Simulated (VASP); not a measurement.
Write the native input for VASP 6.6.1 that does the following.

| Property | Result |
| --- | --- |
| Task | single point |
| Functional | PBE |
| Potentials or basis | VASP PAW PBE potentials, release 64 (Zr_sv, H) |
| Cutoff | 520 eV |
| k mesh | 6 × 6 × 6 |
| Occupations | gaussian, width 0.1 eV |
| Spin | no spin polarisation |
| Dipole correction | no |
| Further INCAR settings | ALGO = Normal; EDIFF = 1e-06; NBANDS = 32 |

The structure of Zr4H lies in POSCAR:

```
Zr4H
1.0
   -2.6416731000      2.6416731000      2.6416731000
    2.6416731000     -2.6416731000      2.6416731000
    2.6416731000      2.6416731000     -2.6416731000
Zr H
4 1
Direct
    0.0000000000      0.0000000000      0.5000000000
    0.0000000000      0.5000000000      0.0000000000
    0.5000000000      0.0000000000      0.0000000000
    0.5000000000      0.5000000000      0.5000000000
    0.0000000000      0.0000000000      0.0000000000
```

The cell was generated, and may not be a known phase.

One way to write it, as run:

INCAR

```
PREC = Accurate ; ENCUT = 520
EDIFF = 1E-6 ; ISMEAR = 0
SIGMA = 0.1 ; LREAL = F
LASPH = T ; NELM = 60
ALGO = Normal ; ISIF = 2
LWAVE = F ; LCHARG = F
GGA = PE ; NBANDS = 32
```

KPOINTS

```
regular mesh
0
Gamma
  6 6 6
```

Potentials or basis: VASP PAW PBE potentials, release 64 (Zr_sv, H).

The run is started by

```console
$ cat potpaw_PBE.64/Zr_sv/POTCAR potpaw_PBE.64/H/POTCAR > POTCAR
$ mpirun -np 1 vasp_std > vasp.out
```

It gave:

* Pressure: 38.7 GPa
* Band gap on the k mesh: zero (an odd number of electrons rules out a gap without spin polarisation)

Caveat: the cell stands under pressure.

Wall time 21 s on 1 thread of Intel(R) Xeon(R) 6975P-C (Granite Rapids), with other jobs on the host, peak memory 0.2 GiB.
